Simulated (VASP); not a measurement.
A run of VASP 6.6.1 is set up as follows.

POSCAR

```
Si
1.0
    0.0000000000      2.7218511900      2.7218511900
    2.7218511900      0.0000000000      2.7218511900
    2.7218511900      2.7218511900      0.0000000000
Si
2
Direct
    0.7500000000      0.7500000000      0.7500000000
    0.5000000000      0.5000000000      0.5000000000
```

INCAR.step1

```
  PREC = Accurate
  ENCUT = 550
  ISMEAR = 0
  SIGMA = 0.02
  LREAL = False
  LASPH = True
  NELM = 120
  GGA = PE
  ALGO = Normal
  EDIFF = 1E-5
  LWAVE = True
  LCHARG = False
  GGA_COMPAT = False
  IBRION = 2
  ISIF = 3
  EDIFFG = -0.005
  NELMIN = 4
  NSW = 100
```

Contents of INCAR.step2:

```
  PREC = Accurate
  ENCUT = 550
  EDIFF = 1E-7
  ISMEAR = 0
  SIGMA = 0.02
  LREAL = False
  LASPH = True
  NELM = 120
  ALGO = Normal
  ISIF = 3
  LWAVE = False
  LCHARG = False
  METAGGA = R2SCAN
  LMIXTAU = True
  IBRION = 2
  NSW = 100
  EDIFFG = -0.002
  ISTART = 1
  GGA_COMPAT = False
  NELMIN = 4
```

File KPOINTS:

```
Automatic mesh
0
Gamma
  8 8 8
```

Potentials or basis: VASP PAW PBE potentials, release 64 (Si).

Launch:

```console
$ cat potpaw_PBE.64/Si/POTCAR > POTCAR
$ cp INCAR.step1 INCAR
$ mpirun -np 1 vasp_std > vasp.out
$ cp INCAR.step2 INCAR
$ mpirun -np 1 vasp_std > vasp.out
```

(1) Predict the relaxed volume.

(2) Predict the relaxed cell.

(3) What does it give for the band gap on the k mesh?

(4) Estimate the space group after relaxing (to 0.1 Å).

Answers

(1) 20.12 Å³/atom.

(2) a = 3.847 Å, b = 3.847 Å, c = 3.847 Å, α = 60.00°, β = 60.00°, γ = 60.00°.

(3) 0.82 eV (least direct gap 2.76 eV).

(4) Fd-3m (No. 227).

Caveat: the PAW data sets were made with another functional, which shifts forces and pressure a little.

Time and hardware: the r2SCAN cell relaxation behind this (2 atoms in its input) took 2 min (wall time) on one MPI rank of Intel Xeon (Emerald Rapids). The host was shared, so the time is rough.
